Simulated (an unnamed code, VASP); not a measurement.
# SnTe in VASP and in the unnamed code

```
Sn Te
1.0
     0.00000    3.10723    3.10723
     3.10723    0.00000    3.10723
     3.10723    3.10723    0.00000
Sn Te
1 1
Direct
  0.00000 0.00000 0.00000
  0.25000 0.25000 0.25000
```

Alike in both runs: task relaxation of cell and atoms; functional PBEsol; k mesh 12 × 12 × 12; occupations fermi-dirac, width 0.1 eV; no spin polarisation.

|  | VASP | unnamed code |
| --- | --- | --- |
| version | VASP 6.6.1 | unnamed code |
| potentials or method | VASP PAW PBE potentials, release 64 (Sn_d, Te) | PAW with the unnamed code's default frozen-core files, scalar-relativistic |
| plane-wave cutoff (eV) | 600 | 420 |
| valence electrons in the cell | 20 | 30 |

|  | VASP | unnamed code | unnamed code less VASP |
| --- | --- | --- | --- |
| relaxed volume (Å³/atom) | 44.31 | 44.27 | -0.043 |
| relaxed length of the cell vector where the two differ most in proportion (Å) | 5.004 | 5.003 | -0.0016 |

VASP's potentials were made for PBE, not for PBEsol. VASP's potentials hold 20 valence electrons a cell and the unnamed code's 30, so a difference there can come from the potentials and not from the codes.

Neither program's run includes spin-orbit coupling. Noted on VASP's run: the volume moved by over 15 %.

Time and hardware:

|  | VASP | unnamed code |
| --- | --- | --- |
| wall time | not given | 97 s |
| run on | 1 core | 1 thread |
| processor | Intel Xeon 6975P-C (Granite Rapids) | Arm Neoverse V1 |
| launch command | `mpirun -np 1 vasp_std > vasp.out` | `dft run input.yaml --threads 1 --pin off --max-ram 2048MiB --backend cpu --events-out ev --progress --plain --runs-dir out` |

Each time is that of a single run on a host shared with other jobs, which can slow it. The unnamed code's time covers its whole relaxation, of 9 steps. The unnamed code was a development build.
